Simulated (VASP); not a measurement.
# Nd3Si2I (P-3m1) in VASP: further runs

Runs on Nd3Si2I. Level: PBE. Tasks: single point, relaxation of shape and atoms at fixed volume, relaxation of cell and atoms.

Everything below comes from runs of VASP 6.6.1. Logs are shortened: lines on timing, memory, paths and dates and some standing lists are left out, and cuts for length are marked.

### Step 1. The cell of the first run

Symmetry: P-3m1, No. 164, trigonal system. Conventional cell: a = 5.346 Å, b = 5.346 Å, c = 6.452 Å, α = 90.00°, β = 90.00°, γ = 120.00°. Nd (site symmetry 3m) has 5 Si at 3.15 to 3.31 Å and 3 I at 3.35 Å and 6 Nd at 3.64 to 4.02 Å within 4.1 Å. Nd (site symmetry -3m) has 2 I at 3.23 Å and 6 Si at 3.32 Å and 6 Nd at 3.64 Å within 4.2 Å. Within 4.1 Å of Si (site symmetry 3m) lie 8 Nd at 3.15 to 3.32 Å and 3 I at 3.69 Å and 3 Si at 3.92 Å. I (site symmetry -3m) has 8 Nd at 3.23 to 3.35 Å and 6 Si at 3.69 Å within 4.2 Å.

The cell was built from a structure type or drawn by symmetry, and may not be a known phase.

### Step 2. Single point, PBE

INCAR reads:

```
PREC     = Accurate       # precision mode
ENCUT    = 500            # plane-wave cutoff, eV
EDIFF    = 1E-6           # SCF threshold, eV
ISMEAR   = 0              # smearing method
SIGMA    = 0.15           # smearing width, eV
LREAL    = False          # projectors in reciprocal space
LASPH    = True           # aspherical terms in the spheres
NELM     = 200            # most SCF steps
ALGO     = Normal         # electronic algorithm
ISIF     = 2              # what is computed and relaxed
LWAVE    = False          # write WAVECAR
LCHARG   = True           # write CHGCAR
GGA      = PE             # functional
LELF     = True           # ELF
LVHAR    = True         
NBANDS   = 33             # bands
GGA_COMPAT= False        
LMAXMIX  = 6              # l up to which the mixer works
```

KPOINTS reads:

```
Automatic mesh
0
Gamma
  3 3 2
```

POSCAR reads:

```
Nd3Si2I
1.0
    5.3463419879      0.0000000000      0.0000000000
   -2.6731709939      4.6300679788      0.0000000000
    0.0000000000      0.0000000000      6.4524695286
Nd Si I
3 2 1
Direct
    0.3333333333      0.6666666667      0.7000254943
    0.6666666667      0.3333333333      0.2999745057
    0.0000000000      0.0000000000      0.0000000000
    0.3333333333      0.6666666667      0.1875673532
    0.6666666667      0.3333333333      0.8124326468
    0.0000000000      0.0000000000      0.5000000000
```

Potentials or basis: VASP PAW PBE potentials, release 64 (Nd_3, Si, I), 4f in core.

The run is started by

```console
> cat potpaw_PBE.64/Nd_3/POTCAR potpaw_PBE.64/Si/POTCAR potpaw_PBE.64/I/POTCAR > POTCAR
> mpirun -np 1 vasp_std > vasp.out
```

OUTCAR:

```text
PREC = Accurate
   ENCUT = 500
   EDIFF = 1E-6
   ISMEAR = 0
   LREAL = False
   LASPH = True
   NELM = 200
   ISIF = 2
   GGA = PE

 ion  position               nearest neighbor table
   1  0.333  0.667  0.700-   4 3.15   5 3.17   5 3.17   5 3.17   4 3.31   6 3.35   6 3.35   6 3.35
                             3 3.64   3 3.64   3 3.64
   2  0.667  0.333  0.300-   5 3.15   4 3.17   4 3.17   4 3.17   5 3.31   6 3.35   6 3.35   6 3.35
                             3 3.64   3 3.64   3 3.64
   3  0.000  0.000  0.000-   6 3.23   6 3.23   4 3.32   5 3.32   4 3.32   5 3.32   5 3.32   4 3.32
                             1 3.64   2 3.64   1 3.64   2 3.64   1 3.64   2 3.64
   4  0.333  0.667  0.188-   1 3.15   2 3.17   2 3.17   2 3.17   1 3.31   3 3.32   3 3.32   3 3.32

   5  0.667  0.333  0.812-   2 3.15   1 3.17   1 3.17   1 3.17   2 3.31   3 3.32   3 3.32   3 3.32

   6  0.000  0.000  0.500-   3 3.23   3 3.23   1 3.35   2 3.35   1 3.35   2 3.35   2 3.35   1 3.35

  LATTYP: Found a hexagonal cell.
 ALAT       =     5.3463419879
 C/A-ratio  =     1.2068942734

  Lattice vectors:

 A1 = (   5.3463419879,   0.0000000000,   0.0000000000)
 A2 = (  -2.6731709939,   4.6300679788,   0.0000000000)
 A3 = (   0.0000000000,   0.0000000000,   6.4524695286)

Analysis of symmetry for initial positions (statically):
=====================================================================
 Subroutine PRICEL returns:
 Original cell was already a primitive cell.

 Routine SETGRP: Setting up the symmetry group for a
 hexagonal supercell.

 Subroutine GETGRP returns: Found 12 space group operations
 (whereof 12 operations were pure point group operations)
 out of a pool of 24 trial point group operations.

The static configuration has the point symmetry D_3d.

Analysis of symmetry for dynamics (positions and initial velocities):
=====================================================================
 Subroutine PRICEL returns:
 Original cell was already a primitive cell.

 Routine SETGRP: Setting up the symmetry group for a
 hexagonal supercell.

 Subroutine GETGRP returns: Found 12 space group operations
 (whereof 12 operations were pure point group operations)
 out of a pool of 24 trial point group operations.

The dynamic configuration has the point symmetry D_3d.

 Subroutine INISYM returns: Found 12 space group operations
 (whereof 12 operations are pure point group operations),
 and found     1 'primitive' translations

----------------------------------------------------------------------------------------

                                     Primitive cell

  volume of cell :     159.7240

  direct lattice vectors                    reciprocal lattice vectors
     5.346341988  0.000000000  0.000000000     0.187043777  0.107989775  0.000000000
    -2.673170994  4.630067979  0.000000000     0.000000000  0.215979550  0.000000000
     0.000000000  0.000000000  6.452469529     0.000000000  0.000000000  0.154979422

  length of vectors
     5.346341988  5.346341988  6.452469529     0.215979550  0.215979550  0.154979422

  position of ions in fractional coordinates (direct lattice)
     0.333333333  0.666666667  0.700025494
     0.666666667  0.333333333  0.299974506
     0.000000000  0.000000000  0.000000000
     0.333333333  0.666666667  0.187567353
     0.666666667  0.333333333  0.812432647
     0.000000000  0.000000000  0.500000000

  ion indices of the primitive-cell ions
   primitive index   ion index
                 1           1
                 2           2
                 3           3
                 4           4
                 5           5
                 6           6

----------------------------------------------------------------------------------------

 KPOINTS: Automatic mesh

Automatic generation of k-mesh.
 Grid dimensions read from file:
 generate k-points for:    3    3    2

 Generating k-lattice:

  Cartesian coordinates                     Fractional coordinates (reciprocal lattice)
     0.062347926  0.035996592  0.000000000     0.333333333 -0.000000000  0.000000000
     0.000000000  0.071993183  0.000000000     0.000000000  0.333333333  0.000000000
     0.000000000  0.000000000  0.077489711     0.000000000  0.000000000  0.500000000

  Length of vectors
     0.071993183  0.071993183  0.077489711

  Shift w.r.t. Gamma in fractional coordinates (k-lattice)
     0.000000000  0.000000000  0.000000000

 Subroutine IBZKPT returns following result:
 ===========================================

 Found      6 irreducible k-points:

 Following reciprocal coordinates:
            Coordinates               Weight
  0.000000  0.000000  0.000000      1.000000
  0.333333  0.000000  0.000000      6.000000
  0.333333  0.333333  0.000000      2.000000
  0.000000  0.000000  0.500000      1.000000
  0.333333  0.000000  0.500000      6.000000
  0.333333  0.333333  0.500000      2.000000
   k-points           NKPTS =      6   k-points in BZ     NKDIM =      6   number of bands    NBANDS=     33
   number of dos      NEDOS =    301   number of ions     NIONS =      6
   total plane-waves  NPLWV =  76800
   dimension x,y,z NGX =    40 NGY =   40 NGZ =   48
   dimension x,y,z NGXF=    80 NGYF=   80 NGZF=   96
   ions per type =               3   2   1
   NGX,Y,Z   is equivalent  to a cutoff of  12.44, 12.44, 12.37 a.u.
   NGXF,Y,Z  is equivalent  to a cutoff of  24.88, 24.88, 24.73 a.u.
 SYSTEM =  unknown system
   PREC   = accura    normal or accurate (medium, high low for compatibility)
   ISTART =      0    job   : 0-new  1-cont  2-samecut
   ICHARG =      2    charge: 1-file 2-atom 10-const
   ISPIN  =      1    spin polarized calculation?
   LNONCOLLINEAR =      F non collinear calculations
   LSORBIT =      F    spin-orbit coupling
   LASPH  =      T    aspherical Exc in radial PAW
   ENCUT  =  500.0 eV  36.75 Ry    6.06 a.u.   9.75  9.75 11.76*2*pi/ulx,y,z
   NELM   =    200;   NELMIN=  2; NELMDL= -5     # of ELM steps
   EDIFF  = 0.1E-05   stopping-criterion for ELM
   LREAL  =      F    real-space projection
   EDIFFG = 0.1E-04   stopping-criterion for IOM
   NSW    =      0    number of steps for IOM
   IBRION =     -1    ionic relax: 0-MD 1-quasi-New 2-CG
   NFREE  =      0    steps in history (QN), initial steepest desc. (CG)
   ISIF   =      2    stress and relaxation
   ISYM   =      2    0-nonsym 1-usesym 2-fastsym
   POTIM  = 0.5000    time-step for ionic-motion
   TEBEG  =    0.0;   TEEND  =   0.0 temperature during run
   PSTRESS=    0.0 pullay stress
   NELECT =      48.0000    total number of electrons
   NUPDOWN=      -1.0000    fix difference up-down
   EMIN   =  10.00;   EMAX   =-10.00  energy-range for DOS
   EFERMI =   0.00;   METHOD = LEGACY
   ISMEAR =     0;   SIGMA  =   0.15  broadening in eV -4-tet -1-fermi 0-gaus
   EFERMI_NEDOS =   21; number of points for ismear=-14 and -15
   IALGO  =     38    algorithm
   IMIX   =      4    mixing-type and parameters
     AMIX     =   0.40;   BMIX     =  1.00
     AMIX_MAG =   1.60;   BMIX_MAG =  1.00
  volume/ion in A,a.u.               =      26.62       179.65
  Fermi-wavevector in a.u.,A,eV,Ry     =   1.096559  2.072195 16.360203  1.202441
  Thomas-Fermi vector in A             =   2.232903
   LORBIT       =      0    0 simple, 1 ext, 2 COOP (PROOUT), +10 PAW based schemes
   GGA     = PE    functional components
   LHFCALC =     F    Hartree Fock is set to
   AEXX    =    0.0000 exact exchange contribution
   IVDW    =     0    specifies the selected vdW correction
   LEPSILON=     F    determine dielectric tensor
   LRPA    =     F    only Hartree local field effects (RPA)
 non-spin polarized calculation
 Gauss-broadening in eV      SIGMA  =   0.15
  energy-cutoff  :      500.00
  volume of cell :      159.72
 maximum number of plane-waves:      4067
 NGX is ok and might be reduce to    40
   NGX = 19   NGY = 19   NGZ = 23

 number of electron      48.0000001 magnetization

 Free energy of the ion-electron system (eV)
  ---------------------------------------------------
  ext. energy  EPLUGINS =         0.00000000
  ---------------------------------------------------
  free energy    TOTEN  =       -29.40563820 eV

  energy without entropy =      -29.32445656  energy(sigma->0) =      -29.36504738

 E-fermi :   5.6437     XC(G=0): -10.1233

 val. band max:        5.6209523633   @ k =   0.3333   0.0000   0.5000
 cond. band min:       5.7096927443   @ k =   0.3333   0.0000   0.0000
 fundamental gap:      0.0887403810
 Fermi energy:         5.6437286453

 k-point     1 :       0.0000    0.0000    0.0000
  band No.  band energies     occupation
      1     -32.5962      2.00000
      2     -32.4393      2.00000
      3     -32.4343      2.00000
      4     -13.9514      2.00000
      5     -13.8267      2.00000
      6     -13.8267      2.00000
[... 25 lines left out ...]
     32       8.4522      0.00000
     33       8.9691      0.00000

 k-point     2 :       0.3333    0.0000    0.0000
  band No.  band energies     occupation
      1     -32.5852      2.00000
      2     -32.4457      2.00000
      3     -32.4377      2.00000
      4     -14.0396      2.00000
      5     -13.9159      2.00000
      6     -13.8993      2.00000
[... 25 lines left out ...]
     32       8.1998      0.00000
     33       8.5422      0.00000

 k-point     3 :       0.3333    0.3333    0.0000
  band No.  band energies     occupation
      1     -32.5794      2.00000
      2     -32.4443      2.00000
      3     -32.4443      2.00000
      4     -14.0400      2.00000
      5     -13.8921      2.00000
      6     -13.8921      2.00000
[... 25 lines left out ...]
     32       8.5581      0.00000
     33       9.0651      0.00000

 k-point     4 :       0.0000    0.0000    0.5000
  band No.  band energies     occupation
      1     -32.5940      2.00000
      2     -32.4547      2.00000
      3     -32.4210      2.00000
      4     -13.9688      2.00000
      5     -13.8534      2.00000
      6     -13.8534      2.00000
[... 25 lines left out ...]
     32       9.3629      0.00000
     33       9.3652      0.00000

 k-point     5 :       0.3333    0.0000    0.5000
  band No.  band energies     occupation
      1     -32.5847      2.00000
      2     -32.4499      2.00000
      3     -32.4340      2.00000
      4     -14.1040      2.00000
      5     -13.8705      2.00000
      6     -13.8705      2.00000
[... 25 lines left out ...]
     32       8.6078      0.00000
     33       9.2351      0.00000

 k-point     6 :       0.3333    0.3333    0.5000
  band No.  band energies     occupation
      1     -32.5794      2.00000
      2     -32.4443      2.00000
      3     -32.4443      2.00000
      4     -14.1539      2.00000
      5     -13.9540      2.00000
      6     -13.9540      2.00000
[... 25 lines left out ...]
     32       8.4831      0.00000
     33       8.4831      0.00000

------------------------ aborting loop because EDIFF is reached ----------------------------------------

  FORCE on cell =-STRESS in cart. coord.  units (eV):
  Direction    XX          YY          ZZ          XY          YZ          ZX
  --------------------------------------------------------------------------------------
  -------------------------------------------------------------------------------------
  Total        0.3584720      0.3584720     -0.0262187      0.0000000      0.0000000      0.0000000
  in kB        3.5958019      3.5958019     -0.2629978      0.0000000      0.0000000      0.0000000
  external PRESSURE =       2.3095353 kB  Pullay stress =       0.0000000 kB

 VOLUME and BASIS-vectors are now :
 -----------------------------------------------------------------------------
  energy-cutoff  :      500.00
  volume of cell :      159.72
      direct lattice vectors                 reciprocal lattice vectors
     5.346341988  0.000000000  0.000000000     0.187043777  0.107989775  0.000000000
    -2.673170994  4.630067979  0.000000000     0.000000000  0.215979550  0.000000000
     0.000000000  0.000000000  6.452469529     0.000000000  0.000000000  0.154979422

 POSITION                                       TOTAL-FORCE (eV/Angst)
 -----------------------------------------------------------------------------------
     -0.00000      3.08671      4.51689         0.000000      0.000000     -0.036272
      2.67317      1.54336      1.93558        -0.000000     -0.000000      0.036272
      0.00000      0.00000      0.00000         0.000000      0.000000      0.000000
     -0.00000      3.08671      1.21027        -0.000000     -0.000000     -0.045509
      2.67317      1.54336      5.24220         0.000000      0.000000      0.045509
      0.00000      0.00000      3.22623         0.000000      0.000000      0.000000
 -----------------------------------------------------------------------------------
    total drift:                               -0.000000     -0.000000     -0.000000

  FREE ENERGIE OF THE ION-ELECTRON SYSTEM (eV)
  ---------------------------------------------------
  free  energy   TOTEN  =       -29.4056381994 eV

  energy  without entropy=      -29.3244565592  energy(sigma->0) =      -29.36504738
```

Run time: 31 s. Hardware: 1 thread of AMD EPYC 7R13 (Zen 3), shared host; peak memory 0.23 GiB.

What came out:

```
Free energy            : -29.4056 eV
Pressure               : 0.2 GPa
Largest force          : 0.046 eV/Å
Band gap on the k mesh : zero (bands 24 and 25 overlap by 0.25 eV)
```

Forces on the atoms (eV/Å):
```
Nd   0.000  0.000 -0.036
Nd   0.000  0.000  0.036
Nd   0.000  0.000  0.000
Si   0.000  0.000 -0.046
Si   0.000  0.000  0.046
I    0.000  0.000  0.000
```

Caveat: the k points lie up to 0.49 Å⁻¹ apart; spin-orbit coupling is left out, which moves the levels of the heavy elements; the 4f electrons are frozen in the core, so they carry no moment and show no levels; the run has no spin polarisation. Spin polarisation is off, so any magnetic state and its effect on volume and gap are missing.

(Continued in part 2 of 2.)
